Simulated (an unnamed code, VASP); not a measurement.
# One calculation of GdSbTe3, two programs

INCAR

```
ALGO = Normal ; EDIFF = 1E-6
ENCUT = 520 ; GGA = PE
ISIF = 2 ; ISMEAR = 0
ISPIN = 2 ; LASPH = T
LCHARG = F ; LMAXMIX = 6
LORBIT = 11 ; LREAL = F
LWAVE = F ; MAGMOM = 7 0 0 0 0
NBANDS = 32 ; NELM = 150
PREC = Accurate ; SIGMA = 0.1
```

File KPOINTS:

```
k-points
0
Gamma
  4 4 4
```

Contents of POSCAR:

```
GdSbTe3
1.0
    4.9492718900      0.0000000000      0.0000000000
    0.0000000000      4.9492718900      0.0000000000
    0.0000000000      0.0000000000      6.2625846200
Gd Sb Te
1 1 3
Direct
    0.0000000000      0.0000000000      0.0000000000
    0.5000000000      0.5000000000      0.6620000000
    0.5000000000      0.5000000000      0.1059000000
    0.0000000000      0.5000000000      0.5000000000
    0.5000000000      0.0000000000      0.5000000000
```

Input for the unnamed code:

```yaml
crystal:
  lattice:
    - [4.94927189, 0.0, 0.0]
    - [0.0, 4.94927189, 0.0]
    - [0.0, 0.0, 6.26258462]
  atoms:
    - { symbol: Gd, position: [0.0, 0.0, 0.0], spin: 7.0 }
    - { symbol: Sb, position: [0.5, 0.5, 0.662] }
    - { symbol: Te, position: [0.5, 0.5, 0.1059] }
    - { symbol: Te, position: [0.0, 0.5, 0.5] }
    - { symbol: Te, position: [0.5, 0.0, 0.5] }
basis:
  ecutwfc: 420
kpoints:
  mp_grid: { grid: [4, 4, 4] }
hamiltonian:
  xc: pbe
scf:
  occupations: { method: gaussian, width: 0.1 }
  lower_state_search: "off"
output:
  forces: true
  stress: true
  eigenvalues: true
  populations: true
magnetization:
  spin_polarized: true
```

Change from the starting cell: species swapped into the NdBPt3 type (P4mm, No. 99).

Alike in both runs: task single point; functional PBE; k mesh 4 × 4 × 4; occupations gaussian, width 0.1 eV; collinear spin.

```csv
,VASP,unnamed code
version,VASP 6.6.1,unnamed code
potentials or method,"VASP PAW PBE potentials, release 64 (Gd, Sb, Te)","scalar-relativistic, plane waves, PAW"
plane-wave cutoff (eV),520,420
valence electrons in the cell,41,81
```

|  | VASP | unnamed code | unnamed code less VASP |
| --- | --- | --- | --- |
| gap on the k mesh at the Fermi level (eV) | none | none | - |
| pressure (GPa) | 10.4 | 10.2 | -0.13 |
| traceless stress, the component that is largest in VASP (GPa) | -6.41 | -6.39 | +0.020 |
| rms of the force components (eV/Å) | 0.380 | 0.368 | -0.0118 |
| net moment per atom (μB) | 1.35 | 1.35 | -0.008 |
| size of the moment on the site where the two differ most (μB) | 6.49 | 6.68 | +0.195 |

Site moments also hang on the region over which each program counts them. Atom by atom the forces differ by 0.014 eV/Å (rms over components). A gap of «none» marks a metal or a gap that the smearing closes. VASP's potentials hold 41 valence electrons a cell and the unnamed code's 81, so a difference there can come from the potentials and not from the codes.

Neither program's run includes spin-orbit coupling.

Run times:

|  | unnamed code | VASP |
| --- | --- | --- |
| wall time | 48 s | not given |
| run on | 1 thread | 1 core |
| processor | Intel Xeon Platinum 8488C (Sapphire Rapids) | Intel Xeon Platinum 8488C (Sapphire Rapids) |
| launch command | `dft run input.yaml --threads 1 --pin off --max-ram 2560MiB --backend cpu --events-out ev --progress --plain --runs-dir out` | `mpirun -np 1 vasp_std > vasp.out` |

Each time is that of a single run on a shared host, so it is rough. A time includes anything else that the run computed. The unnamed code was a development build. These times show the scale of the cost.
